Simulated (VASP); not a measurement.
Here is a VASP 6.6.1 calculation.

Contents of INCAR:

```
  PREC = Accurate
  ENCUT = 520
  EDIFF = 1E-7
  ISMEAR = 0
  SIGMA = 0.02
  LREAL = F
  LASPH = T
  NELM = 80
  ALGO = Normal
  ISIF = 2
  LWAVE = F
  LCHARG = F
  GGA = PS
  NBANDS = 36
```

File KPOINTS:

```
regular mesh
0
Gamma
  12 12 4
```

Contents of POSCAR:

```
HgTe
1.0
    4.4226544862      0.0000000000      0.0000000000
   -2.2113272431      3.8301311372      0.0000000000
    0.0000000000      0.0000000000     10.2781936862
Hg Te
3 3
Direct
    0.3556359237      0.3556359237      0.0000000000
    0.0000000000      0.6443640763      0.6666666667
    0.6443640763      0.0000000000      0.3333333333
    0.4553794379      0.4553794379      0.5000000000
    0.0000000000      0.5446205621      0.1666666667
    0.5446205621      0.0000000000      0.8333333333
```

Potentials or basis: VASP PAW PBE potentials, release 64 (Hg, Te).

Command:

```console
$ cat potpaw_PBE.64/Hg/POTCAR potpaw_PBE.64/Te/POTCAR > POTCAR
$ mpirun -np 1 vasp_std > vasp.out
```

**Question.** Predict the largest force.

**Answer.** 0.129 eV/Å.

**Question.** Predict the pressure.

**Answer.** 1.4 GPa.

Forces on the atoms (eV/Å):
```
Hg   0.003  0.006  0.000
Hg   0.003 -0.006  0.000
Hg  -0.007  0.000  0.000
Te  -0.064 -0.112  0.000
Te  -0.064  0.112  0.000
Te   0.129  0.000  0.000
```

Caveat: the cell differs from its parent crystal (biaxial strain in the a-b plane: -2.0 %); the PAW data sets were made with another functional, which shifts forces and pressure a little.

Cost: the PBEsol single point behind this (6 atoms in its input) took 12 min of wall time on one MPI rank of Intel Xeon 8259CL. The host was shared with other jobs, which can slow a run.
